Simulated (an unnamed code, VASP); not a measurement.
## One calculation of MgO, two programs

```xyz
2
Lattice="0.0000 2.1055 2.1055 2.1055 0.0000 2.1055 2.1055 2.1055 0.0000" Properties=species:S:1:pos:R:3 pbc="T T T"
Mg    0.0000    0.0000    0.0000
O     2.1055    2.1055    2.1055
```

Alike in both runs: task single point; functional r2SCAN; k mesh 8 × 8 × 8; occupations gaussian, width 0.05 eV; no spin polarisation.

|  | VASP | unnamed code |
| --- | --- | --- |
| version | VASP 6.6.1 | unnamed code |
| potentials or method | VASP PAW PBE potentials, release 64 (Mg, O) | PAW, plane waves, scalar-relativistic |
| plane-wave cutoff (eV) | 660 | 500 |
| valence electrons in the cell | 8 | 16 |

```tsv
	VASP	unnamed code	unnamed code less VASP
pressure (GPa)	-2.2	-0.8	+1.45
```

VASP's potentials were made for PBE, not for r2SCAN. VASP's potentials hold 8 valence electrons a cell and the unnamed code's 16, so a difference there can come from the potentials and not from the codes.

Time and hardware:

|  | VASP | unnamed code |
| --- | --- | --- |
| wall time | not given | 1.2 s |
| run on | 1 core | 2 threads |
| processor | Intel Xeon 8259CL | Arm Neoverse V2 |
| launch command | `mpirun -np 1 vasp_std > vasp.out` | `dft run input.yaml --threads 2 --pin off --max-ram 5120MiB --backend cpu --events-out ev --progress --plain --runs-dir out` |

Each time is that of a single run on a shared host, so it is rough. A time includes anything else that the run computed. The unnamed code was a development build. These times show the scale of the cost.
